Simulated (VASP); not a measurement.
Here is a VASP 6.6.1 calculation.

File INCAR:

```
SYSTEM = B3O
ALGO = Normal ; EDIFF = 1E-6
ENCUT = 600 ; GGA = PE
GGA_COMPAT = .FALSE. ; ISIF = 2
ISMEAR = 0 ; LASPH = .TRUE.
LCHARG = .FALSE. ; LREAL = .FALSE.
LWAVE = .FALSE. ; NBANDS = 25
NELM = 120 ; PREC = Accurate
SIGMA = 0.1
```

File KPOINTS:

```
k-points
0
G
  6 6 6
  0 0 0
```

POSCAR

```
B3O
1.0
    2.1657833360      1.2504155920      3.2725412560
   -2.1657833360      1.2504155920      3.2725412560
    0.0000000000     -2.5008311841      3.2725412560
B O
6 2
Direct
   -0.0138413889      0.5138413889      0.7500000000
    0.7500000000     -0.0138413889      0.5138413889
    0.5138413889      0.7500000000     -0.0138413889
    1.0138413889      0.4861586111      0.2500000000
    0.2500000000      1.0138413889      0.4861586111
    0.4861586111      0.2500000000      1.0138413889
    0.5000000000      0.5000000000      0.5000000000
    0.0000000000      0.0000000000      0.0000000000
```

Potentials or basis: VASP PAW PBE potentials, release 64 (B, O).

Run with:

```sh
$ cat potpaw_PBE.64/B/POTCAR potpaw_PBE.64/O/POTCAR > POTCAR
$ mpirun -np 1 vasp_std > vasp.out
```

Task: What does it give for the pressure?

Result: -0.3 GPa.

Task: Estimate the band gap on the k mesh.

Result: Zero (bands 15 and 16 overlap by 2.27 eV).

Task: What does it give for the largest force?

Result: 0.008 eV/Å.

Forces in eV/Å, atoms in the order of the input:
```
B    0.008  0.000  0.000
B   -0.004  0.007  0.000
B   -0.004 -0.007  0.000
B   -0.008  0.000  0.000
B    0.004 -0.007  0.000
B    0.004  0.007  0.000
O    0.000  0.000  0.000
O    0.000  0.000  0.000
```

The PBE single point behind this (8 atoms in its input) took 56 s of wall time on one MPI rank of Intel Xeon 8481C. The host was shared with other jobs.
